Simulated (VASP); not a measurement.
WS:

```
W S
1.0
     0.00000    2.95947    2.95947
     2.95947    0.00000    2.95947
     2.95947    2.95947    0.00000
W S
1 1
Cartesian
  0.0000 0.0000 0.0000
  1.4797 1.4797 1.4797
```

- Program: VASP 6.6.1
- Task: relaxation of cell and atoms
- Functional: r2SCAN
- Potentials or basis: VASP PAW PBE potentials, release 64 (W_sv, S)
- Cutoff: 600 eV
- k mesh: 12 × 12 × 12
- Occupations: gaussian, width 0.1 eV
- Spin: collinear spin
- Starting moments: [3.03, -0.32] μB
- Hubbard terms: W d U = 6.2 eV

At the start: pressure -1.7 GPa; volume 25.92 Å³/atom.

Where does the relaxation end?

Over 3 steps the energy falls by 3.4 meV/atom and the volume is 25.29 Å³/atom (-2.4 %); space group F-43m (No. 216, to 0.1 Å) before and after; moment 4.00 μB per cell.

The path:
```tsv
step	energy change (eV)	largest force (eV/Å)	pressure (GPa)	volume (Å³)
1	0.0000	0.0000	-1.70	51.84
2	-0.0041	0.0000	1.13	49.81
3	-0.0068	0.0000	-0.03	50.58
```

Final structure:
```xyz
2
Lattice="0.0000 2.9353 2.9353 2.9353 0.0000 2.9353 2.9353 2.9353 0.0000" Properties=species:S:1:pos:R:3 pbc="T T T"
W     0.0000    0.0000    0.0000
S     1.4677    1.4677    1.4677
```

Caveat: the PAW data sets were made with another functional, which shifts forces and pressure a little.

Cost: the r2SCAN+U cell relaxation behind this (2 atoms in its input) took 18 min on 4 MPI ranks of virtual AMD Turin. Command: `mpirun -np 4 vasp_std > vasp.out`. The host was shared with other jobs.
